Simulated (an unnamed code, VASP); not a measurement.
**One calculation of Ir, two programs**

```xyz
1
Lattice="0.0000 1.9156 1.9156 1.9156 0.0000 1.9156 1.9156 1.9156 0.0000" Properties=species:S:1:pos:R:3 pbc="T T T"
Ir    0.0000    0.0000    0.0000
```

Alike in both runs: task single point; functional PBE; k mesh 18 × 18 × 18; occupations gaussian, width 0.05 eV; non-collinear spin, spin-orbit coupling.

```csv
,VASP,unnamed code
version,VASP 6.6.1,unnamed code
potentials or method,"VASP PAW PBE potentials, release 64 (Ir_sv_GW)","plane waves, PAW"
plane-wave cutoff (eV),560,420
valence electrons in the cell,17,17
```

|  | VASP | unnamed code | unnamed code less VASP |
| --- | --- | --- | --- |
| pressure (GPa) | 11.5 | 12.1 | +0.65 |

With one functional, cell and mesh, what is left measures potentials, basis and numerics.

Cost of the runs:

|  | VASP | unnamed code |
| --- | --- | --- |
| wall time | not given | 23 s |
| run on | 1 core | 2 threads |
| processor | Intel Xeon Platinum 8559C (Emerald Rapids) | Intel Xeon Platinum 8259CL (Skylake/Cascade Lake) |
| launch command | `mpirun -np 1 vasp_ncl > vasp.out` | `dft run input.yaml --threads 2 --pin off --max-ram 5120MiB --backend cpu --events-out ev --progress --plain --runs-dir out` |

Each time is that of a single run on a shared host, so it is rough. A run may also have computed things that aren't shown. The unnamed code was a development build. These times show the scale of the cost.
